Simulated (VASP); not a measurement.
# W16N (a cell with a defect) in VASP: single point with PBE

Aim: the single point of W16N (a cell with a defect) with PBE.

All numbers are computed with VASP 6.6.1; they aren't measurements. Logs are shortened: lines on timing, memory, paths and dates and some standing lists are left out, and cuts for length are marked.

## Step 1: The cell of the first run

The cell holds a defect, 17 atoms: a = 6.320 Å, b = 6.320 Å, c = 6.320 Å, α = 90.00°, β = 90.00°, γ = 90.00°.

## Step 2: Single point, PBE

INCAR reads:

```
SYSTEM = W16N
PREC = Accurate
ENCUT = 520
EDIFF = 1E-7
ISMEAR = 0
SIGMA = 0.15
LREAL = Auto
LASPH = .TRUE.
NELM = 60
ALGO = Normal
ISIF = 2
LWAVE = .FALSE.
LCHARG = .TRUE.
GGA = PE
LELF = .TRUE.
LVHAR = .TRUE.
NBANDS = 128
```

KPOINTS reads:

```
regular mesh
0
G
  3 3 3
  0 0 0
```

POSCAR reads:

```
W16N
1.0
    6.3200000000      0.0000000000      0.0000000000
    0.0000000000      6.3200000000      0.0000000000
    0.0000000000      0.0000000000      6.3200000000
W N
16 1
Direct
   -0.0005809302     -0.0020394911      0.0069175429
    0.4994260620     -0.0459402385      0.0069262679
   -0.0005928762      0.5007314013      0.0069542726
   -0.0005521394      0.0048171599      0.5069883290
    0.2494273437      0.2493656160      0.2568838160
    0.4994228899      0.5449499428      0.0069200463
    0.4994005616     -0.0019949244      0.5069185386
    0.7494107677      0.2493440894      0.2569230716
   -0.0005659496      0.4939076790      0.5069951629
    0.2405414504      0.7492870527      0.2657662564
    0.2494619530      0.2493487341      0.7569897298
    0.4994031026      0.5006819684      0.5069378826
    0.7582811045      0.7492943493      0.2657995262
    0.7493808245      0.2493293793      0.7569696174
    0.2405942325      0.7493962657      0.7480633017
    0.7582284118      0.7494054675      0.7480363789
    0.4994397314      0.2495173386      0.0069651390
```

Potentials or basis: VASP PAW PBE potentials, release 64 (W_sv, N).

Started as:

```sh
$ cat potpaw_PBE.64/W_sv/POTCAR potpaw_PBE.64/N/POTCAR > POTCAR
$ mpirun -np 1 vasp_std > vasp.out
```

OUTCAR:

```text
SYSTEM = W16N
   PREC = Accurate
   ENCUT = 520
   EDIFF = 1E-7
   ISMEAR = 0
   LREAL = Auto
   LASPH = .TRUE.
   NELM = 60
   ISIF = 2
   GGA = PE

 ion  position               nearest neighbor table
   1  0.999  0.998  0.007-  15 2.73  16 2.73  10 2.73  13 2.73  14 2.74  11 2.74   5 2.74   8 2.74
                             3 3.14   4 3.16   4 3.16   2 3.17   2 3.17   3 3.18
   2  0.499  0.954  0.007-  17 1.87   6 2.59  16 2.65  15 2.65  13 2.65  10 2.65  14 2.91  11 2.91
                             8 2.91   5 2.91   1 3.17   7 3.17   1 3.17   7 3.17
   3  0.999  0.501  0.007-  10 2.73  13 2.73  15 2.73  16 2.73   5 2.74   8 2.74  11 2.74  14 2.74
                             1 3.14   9 3.16   9 3.16   6 3.17   6 3.17   1 3.18
   4  0.999  0.005  0.507-  15 2.69  16 2.69  10 2.69  13 2.69  11 2.72  14 2.72   8 2.72   5 2.72
                             9 3.09   1 3.16   7 3.16   7 3.16   1 3.16   9 3.23
   5  0.249  0.249  0.257-  17 2.23   4 2.72   9 2.72   3 2.74  12 2.74   7 2.74   1 2.74   2 2.91
                             6 2.91  11 3.16   8 3.16   8 3.16  10 3.16  11 3.16  10 3.16
   6  0.499  0.545  0.007-  17 1.87   2 2.59  10 2.65  13 2.65  15 2.65  16 2.65  11 2.91  14 2.91
                             5 2.91   8 2.91   3 3.17  12 3.17   3 3.17  12 3.17
   7  0.499  0.998  0.507-  16 2.73  15 2.73  13 2.73  10 2.73   8 2.74  11 2.74  14 2.74   5 2.74
                            12 3.14   4 3.16   4 3.16   2 3.17   2 3.17  12 3.18
   8  0.749  0.249  0.257-  17 2.23   4 2.72   9 2.72   7 2.74   3 2.74  12 2.74   1 2.74   2 2.91
                             6 2.91  14 3.16   5 3.16   5 3.16  14 3.16  13 3.16  13 3.16
   9  0.999  0.494  0.507-  10 2.69  15 2.69  13 2.69  16 2.69  11 2.72  14 2.72   5 2.72   8 2.72
                             4 3.09   3 3.16  12 3.16  12 3.16   3 3.16   4 3.23
  10  0.241  0.749  0.266-   6 2.65   2 2.65   9 2.69   4 2.69   3 2.73  12 2.73   1 2.73   7 2.73
                            13 3.05  15 3.05   5 3.16   5 3.16  15 3.27  13 3.27
  11  0.249  0.249  0.757-  17 2.23   4 2.72   9 2.72  12 2.74   7 2.74   1 2.74   3 2.74   2 2.91
                             6 2.91   5 3.16  14 3.16  14 3.16   5 3.16  15 3.16  15 3.16
  12  0.499  0.501  0.507-  13 2.73  10 2.73  15 2.73  16 2.73  11 2.74   5 2.74   8 2.74  14 2.74
                             7 3.14   9 3.16   9 3.16   6 3.17   6 3.17   7 3.18
  13  0.758  0.749  0.266-   6 2.65   2 2.65   9 2.69   4 2.69   3 2.73  12 2.73   1 2.73   7 2.73
                            16 3.05  10 3.05   8 3.16   8 3.16  10 3.27  16 3.27
  14  0.749  0.249  0.757-  17 2.23   4 2.72   9 2.72   1 2.74   7 2.74  12 2.74   3 2.74   2 2.91
                             6 2.91  11 3.16   8 3.16   8 3.16  11 3.16  16 3.16  16 3.16
  15  0.241  0.749  0.748-   6 2.65   2 2.65   4 2.69   9 2.69   7 2.73   1 2.73  12 2.73   3 2.73
                            10 3.05  16 3.05  11 3.16  11 3.16  16 3.27  10 3.27
  16  0.758  0.749  0.748-   6 2.65   2 2.65   4 2.69   9 2.69   7 2.73   1 2.73  12 2.73   3 2.73
                            13 3.05  15 3.05  14 3.16  14 3.16  15 3.27  13 3.27
  17  0.499  0.250  0.007-   6 1.87   2 1.87   8 2.23   5 2.23  14 2.23  11 2.23

  LATTYP: Found a simple cubic cell.
 ALAT       =     6.3200000000

  Lattice vectors:

 A1 = (   6.3200000000,   0.0000000000,   0.0000000000)
 A2 = (   0.0000000000,   6.3200000000,   0.0000000000)
 A3 = (   0.0000000000,   0.0000000000,   6.3200000000)

Analysis of symmetry for initial positions (statically):
=====================================================================
 Subroutine PRICEL returns:
 Original cell was already a primitive cell.

 Routine SETGRP: Setting up the symmetry group for a
 simple cubic supercell.

 Subroutine GETGRP returns: Found  1 space group operations
 (whereof  1 operations were pure point group operations)
 out of a pool of 48 trial point group operations.

The static configuration has the point symmetry C_1 .

Analysis of symmetry for dynamics (positions and initial velocities):
=====================================================================
 Subroutine PRICEL returns:
 Original cell was already a primitive cell.

 Routine SETGRP: Setting up the symmetry group for a
 simple cubic supercell.

 Subroutine GETGRP returns: Found  1 space group operations
 (whereof  1 operations were pure point group operations)
 out of a pool of 48 trial point group operations.

The dynamic configuration has the point symmetry C_1 .

 Subroutine INISYM returns: Found  1 space group operations
 (whereof  1 operations are pure point group operations),
 and found     1 'primitive' translations

----------------------------------------------------------------------------------------

                                     Primitive cell

  volume of cell :     252.4360

  direct lattice vectors                    reciprocal lattice vectors
     6.320000000  0.000000000  0.000000000     0.158227848  0.000000000  0.000000000
[... 67 lines left out ...]
 ===========================================

 Found     14 irreducible k-points:

 Following reciprocal coordinates:
            Coordinates               Weight
  0.000000  0.000000  0.000000      1.000000
  0.333333  0.000000  0.000000      2.000000
  0.000000  0.333333  0.000000      2.000000
  0.000000  0.000000  0.333333      2.000000
  0.333333  0.333333  0.000000      2.000000
  0.000000  0.333333  0.333333      2.000000
  0.333333  0.000000  0.333333      2.000000
 -0.333333  0.333333  0.000000      2.000000
 -0.333333  0.000000  0.333333      2.000000
  0.000000 -0.333333  0.333333      2.000000
  0.333333  0.333333  0.333333      2.000000
 -0.333333  0.333333  0.333333      2.000000
 -0.333333 -0.333333  0.333333      2.000000
  0.333333 -0.333333  0.333333      2.000000
   k-points           NKPTS =     14   k-points in BZ     NKDIM =     14   number of bands    NBANDS=    128
   number of dos      NEDOS =    301   number of ions     NIONS =     17
   total plane-waves  NPLWV = 110592
   dimension x,y,z NGX =    48 NGY =   48 NGZ =   48
   dimension x,y,z NGXF=    96 NGYF=   96 NGZF=   96
   ions per type =              16   1
   NGX,Y,Z   is equivalent  to a cutoff of  12.63, 12.63, 12.63 a.u.
   NGXF,Y,Z  is equivalent  to a cutoff of  25.25, 25.25, 25.25 a.u.
 SYSTEM =  W16N
   PREC   = accura    normal or accurate (medium, high low for compatibility)
   ISTART =      0    job   : 0-new  1-cont  2-samecut
   ICHARG =      2    charge: 1-file 2-atom 10-const
   ISPIN  =      1    spin polarized calculation?
   LNONCOLLINEAR =      F non collinear calculations
   LSORBIT =      F    spin-orbit coupling
   LASPH  =      T    aspherical Exc in radial PAW
   ENCUT  =  520.0 eV  38.22 Ry    6.18 a.u.  11.75 11.75 11.75*2*pi/ulx,y,z
   NELM   =     60;   NELMIN=  2; NELMDL= -5     # of ELM steps
   EDIFF  = 0.1E-06   stopping-criterion for ELM
   LREAL  =      T    real-space projection
   EDIFFG = 0.1E-05   stopping-criterion for IOM
   NSW    =      0    number of steps for IOM
   IBRION =     -1    ionic relax: 0-MD 1-quasi-New 2-CG
   NFREE  =      0    steps in history (QN), initial steepest desc. (CG)
   ISIF   =      2    stress and relaxation
   ISYM   =      2    0-nonsym 1-usesym 2-fastsym
   POTIM  = 0.5000    time-step for ionic-motion
   TEBEG  =    0.0;   TEEND  =   0.0 temperature during run
   PSTRESS=    0.0 pullay stress
   NELECT =     229.0000    total number of electrons
   NUPDOWN=      -1.0000    fix difference up-down
   EMIN   =  10.00;   EMAX   =-10.00  energy-range for DOS
   EFERMI =   0.00;   METHOD = LEGACY
   ISMEAR =     0;   SIGMA  =   0.15  broadening in eV -4-tet -1-fermi 0-gaus
   EFERMI_NEDOS =   21; number of points for ismear=-14 and -15
   IALGO  =     38    algorithm
   IMIX   =      4    mixing-type and parameters
     AMIX     =   0.40;   BMIX     =  1.00
     AMIX_MAG =   1.60;   BMIX_MAG =  1.00
  volume/ion in A,a.u.               =      14.85       100.21
  Fermi-wavevector in a.u.,A,eV,Ry     =   1.584782  2.994804 34.171502  2.511535
  Thomas-Fermi vector in A             =   2.684347
   LORBIT       =      0    0 simple, 1 ext, 2 COOP (PROOUT), +10 PAW based schemes
   GGA     = PE    functional components
   LHFCALC =     F    Hartree Fock is set to
   AEXX    =    0.0000 exact exchange contribution
   IVDW    =     0    specifies the selected vdW correction
   LEPSILON=     F    determine dielectric tensor
   LRPA    =     F    only Hartree local field effects (RPA)
 non-spin polarized calculation
 Gauss-broadening in eV      SIGMA  =   0.15
  energy-cutoff  :      520.00
  volume of cell :      252.44
 maximum number of plane-waves:      6859
   NGX = 23   NGY = 23   NGZ = 23

 number of electron     228.9999994 magnetization

 Free energy of the ion-electron system (eV)
  ---------------------------------------------------
  ext. energy  EPLUGINS =         0.00000000
  ---------------------------------------------------
  free energy    TOTEN  =      -213.31436626 eV

  energy without entropy =     -213.22203247  energy(sigma->0) =     -213.26819936

 E-fermi :  11.9495     XC(G=0): -13.7802

 val. band max:       11.9434400428   @ k =   0.3333   0.0000   0.3333
 cond. band min:      11.9524019062   @ k =   0.0000   0.0000   0.3333
 fundamental gap:      0.0089618634
 Fermi energy:        11.9495274475

 k-point     1 :       0.0000    0.0000    0.0000
  band No.  band energies     occupation
      1     -62.4424      2.00000
      2     -62.4091      2.00000
      3     -62.4091      2.00000
      4     -62.3997      2.00000
      5     -62.3432      2.00000
      6     -62.2736      2.00000
[... 1795 lines left out ...]
    125      13.6794      0.00000
    126      13.9233      0.00000
 [bands above 126 left out]

------------------------ aborting loop because EDIFF is reached ----------------------------------------

  FORCE on cell =-STRESS in cart. coord.  units (eV):
  Direction    XX          YY          ZZ          XY          YZ          ZX
  --------------------------------------------------------------------------------------
  -------------------------------------------------------------------------------------
  Total       21.7956747     43.1480493     21.7867343     -0.0034010     -0.0019218     -0.0052436
  in kB      138.3342323    273.8548986    138.2774892     -0.0215858     -0.0121976     -0.0332802
  external PRESSURE =     183.4888734 kB  Pullay stress =       0.0000000 kB

 VOLUME and BASIS-vectors are now :
 -----------------------------------------------------------------------------
  energy-cutoff  :      520.00
  volume of cell :      252.44
      direct lattice vectors                 reciprocal lattice vectors
     6.320000000  0.000000000  0.000000000     0.158227848  0.000000000  0.000000000
     0.000000000  6.320000000  0.000000000     0.000000000  0.158227848  0.000000000
     0.000000000  0.000000000  6.320000000     0.000000000  0.000000000  0.158227848

 POSITION                                       TOTAL-FORCE (eV/Angst)
 -----------------------------------------------------------------------------------
      6.31633      6.30711      0.04372        -0.000500      0.005096      0.004788
      3.15637      6.02966      0.04377         0.000364     -0.097994      0.006463
      6.31625      3.16462      0.04395         0.000197     -0.002600     -0.003130
      6.31651      0.03044      3.20417        -0.003295      0.013552     -0.008947
      1.57638      1.57599      1.62351        -0.020042     -0.001894      0.022937
      3.15635      3.44408      0.04373         0.002283      0.078433     -0.000292
[... 9 lines left out ...]
      4.79200      4.73624      4.72759         0.008707     -0.003053     -0.002317
      3.15646      1.57695      0.04402        -0.000565     -0.007312      0.000617
 -----------------------------------------------------------------------------------
    total drift:                                0.001806     -0.001930     -0.017989

  FREE ENERGIE OF THE ION-ELECTRON SYSTEM (eV)
  ---------------------------------------------------
  free  energy   TOTEN  =      -213.3143662596 eV

  energy  without entropy=     -213.2220324698  energy(sigma->0) =     -213.26819936
```

Run time: 26 min. Hardware: 1 thread of AMD EPYC (Zen 3), shared host; peak memory 0.47 GiB.

What came out:

| Item | Value |
| --- | --- |
| Free energy | -213.3144 eV |
| Pressure | 18.3 GPa |
| Largest force | 0.098 eV/Å |
| Band gap on the k mesh | zero (an odd number of electrons rules out a gap without spin polarisation) |

Forces on the atoms (eV/Å):
```
W   -0.001  0.005  0.005
W    0.000 -0.098  0.006
W    0.000 -0.003 -0.003
W   -0.003  0.014 -0.009
W   -0.020 -0.002  0.023
W    0.002  0.078  0.000
W    0.002  0.001 -0.002
W    0.020  0.000  0.020
W   -0.003 -0.017 -0.003
W   -0.005  0.012  0.009
W   -0.023  0.004 -0.023
W    0.002  0.003 -0.001
W    0.004  0.011  0.006
W    0.022  0.006 -0.021
W   -0.007 -0.003 -0.005
W    0.009 -0.003 -0.002
N   -0.001 -0.007  0.001
```

Stress tensor (GPa, compression positive):
```
13.83  0.00  0.00
 0.00 27.39  0.00
 0.00  0.00 13.83
```

Caveat: spin-orbit coupling is left out, which moves the levels of the heavy elements.
